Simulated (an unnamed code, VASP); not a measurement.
## Two plane-wave programs on GaP

```
Ga P
1.0
     3.88121    0.00000    0.00000
    -1.94060    3.36122    0.00000
     0.00000    0.00000   18.29361
Ga P
2 2
Direct
  0.33333 0.66667 0.26768
  0.33333 0.66667 0.47304
  0.66667 0.33333 0.24599
  0.00000 0.00000 0.45135
```

Alike in both runs: task single point; functional PBE; dispersion D3(BJ); k mesh 9 × 9 × 1; occupations gaussian, width 0.05 eV; no spin polarisation.

```csv
,VASP,unnamed code
version,VASP 6.6.1,unnamed code
potentials or method,"VASP PAW PBE potentials, release 64 (Ga_d, P), cutoff 400 eV","scalar-relativistic, plane waves, PAW"
valence electrons in the cell,36,36
```

```tsv
	VASP	unnamed code	unnamed code less VASP
gap on the k mesh at the Fermi level (eV)	1.00	0.99	-0.006
least direct gap on the mesh (eV)	1.00	0.99	-0.006
rms of the force components (eV/Å)	0.033	0.032	-0.0015
```

Time and hardware:

- unnamed code: 7.5 s of wall time on 1 thread of an AMD EPYC 7R43 (Zen 3), started by `dft run input.yaml --threads 1 --pin off --max-ram 3072MiB --backend cpu --events-out ev --progress --plain --runs-dir out`.

Each run was timed once on a shared host, so it is rough. A run may also have computed things that aren't shown. The unnamed code was a development build. These times show the scale of the cost.
